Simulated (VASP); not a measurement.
A run of VASP 6.6.1:

INCAR

```
PREC = Accurate
ENCUT = 520
EDIFF = 1E-7
ISMEAR = 0
SIGMA = 0.15
LREAL = False
LASPH = True
NELM = 80
ALGO = Normal
ISIF = 2
LWAVE = False
LCHARG = False
GGA = PE
NBANDS = 16
```

KPOINTS

```
Automatic mesh
0
Gamma
  14 14 14
```

File POSCAR:

```
InSb
1.0
    0.0000000000      3.4194116015      2.9064998613
    3.4194116015      0.0000000000      2.9064998613
    3.4194116015      3.4194116015      0.0000000000
In Sb
1 1
Direct
    0.0000000000      0.0000000000      0.0000000000
    0.7500000000      0.7500000000      0.7500000000
```

Potentials or basis: VASP PAW PBE potentials, release 64 (In_d, Sb).

Command:

```bash
$ cat potpaw_PBE.64/In_d/POTCAR potpaw_PBE.64/Sb/POTCAR > POTCAR
$ mpirun -np 1 vasp_std > vasp.out
```

Hardware: 1 thread of Intel(R) Xeon(R) Platinum 8488C (Sapphire Rapids) (shared host).

**Question.** How long does it take, and how much memory?

**Answer.** It took 2.6 min on 1 thread of Intel(R) Xeon(R) Platinum 8488C (Sapphire Rapids), with other jobs on the host, peak memory 0.42 GiB. Counts: scf iterations 15, k points 244.
